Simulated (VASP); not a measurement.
Here is a VASP 6.6.1 calculation.

INCAR

```
SYSTEM = BeS
PREC = Accurate
ENCUT = 600
EDIFF = 1E-6
ISMEAR = -5
SIGMA = 0.02
LREAL = .FALSE.
LASPH = .TRUE.
NELM = 120
ALGO = Normal
ISIF = 2
LWAVE = .FALSE.
LCHARG = .FALSE.
GGA = PE
NBANDS = 11
GGA_COMPAT = .FALSE.
```

Contents of KPOINTS:

```
regular mesh
0
G
  8 8 8
  0 0 0
```

Contents of POSCAR:

```
BeS
1.0
    0.0000000000      2.4250000000      2.4250000000
    2.4250000000      0.0000000000      2.4250000000
    2.4250000000      2.4250000000      0.0000000000
Be S
1 1
Direct
    0.0039711340      0.0131463918     -0.0064123711
    0.7500000000      0.7500000000      0.7500000000
```

Potentials or basis: VASP PAW PBE potentials, release 64 (Be, S).

Command:

```console
$ cat potpaw_PBE.64/Be/POTCAR potpaw_PBE.64/S/POTCAR > POTCAR
$ mpirun -np 1 vasp_std > vasp.out
```

Problem. Predict the largest force.

Solution. 0.387 eV/Å.

Problem. Estimate the band gap on the k mesh.

Solution. 2.97 eV (least direct gap 5.48 eV).

Problem. Predict the pressure.

Solution. 1.7 GPa.

Stress tensor (GPa, compression positive):
```
 1.71 -1.06  0.23
-1.06  1.72 -0.44
 0.23 -0.44  1.65
```

A k mesh can miss the band edges. PBE gaps usually lie below the measured ones, often by a third to a half.

Timing: the PBE single point behind this (2 atoms in its input) needed 74 s of wall time on one MPI rank of Intel Xeon Platinum 8375C (Ice Lake). The host was shared with other jobs, which can slow a run.
